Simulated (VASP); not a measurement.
A run of VASP 6.6.1 is set up as follows.

File INCAR:

```
ALGO = Normal
EDIFF = 1E-8
ENCUT = 430
GGA_COMPAT = F
ISIF = 2
ISMEAR = -1
LASPH = T
LCHARG = F
LEFG = T
LREAL = F
LWAVE = F
NBANDS = 40
NELM = 120
PREC = Accurate
SIGMA = 0.05
```

Contents of KPOINTS:

```
k-points
0
Gamma
  10 10 7
```

POSCAR

```
PtPb
1.0
    4.2214765254      0.0000000000      0.0000000000
   -2.1107382628      3.6559059125      0.0000000000
    0.0000000000      0.0000000000      5.4193814470
Pt Pb
2 2
Direct
    0.3333333333      0.6666666667      0.2500000000
    0.6666666667      0.3333333333      0.7500000000
    0.0000000000      0.0000000000      0.0000000000
    0.0000000000      0.0000000000      0.5000000000
```

Potentials or basis: VASP PAW LDA potentials, release 64 (Pt_sv_GW, Pb_d).

Launch:

```sh
$ cat potpaw_LDA.64/Pt_sv_GW/POTCAR potpaw_LDA.64/Pb_d/POTCAR > POTCAR
$ mpirun -np 1 vasp_std > vasp.out
```

(1) What does it give for the band gap on the k mesh?

(2) What does it give for the pressure?

Answers

(1) zero (bands 32 and 33 overlap by 3.00 eV).

(2) 8.2 GPa.

Caveat: the stress differs along the axes, from -1 to 27 GPa; without QUAD_EFG the Cq values of the log hold for a quadrupole moment of 1 mb, not for the nuclei; spin-orbit coupling is left out, which moves the levels of the heavy elements.

The VASP run behind this (4 atoms in its input) took 2.5 min of wall time on one MPI rank of AMD EPYC 7R13 (Zen 3). The host was shared with other jobs.
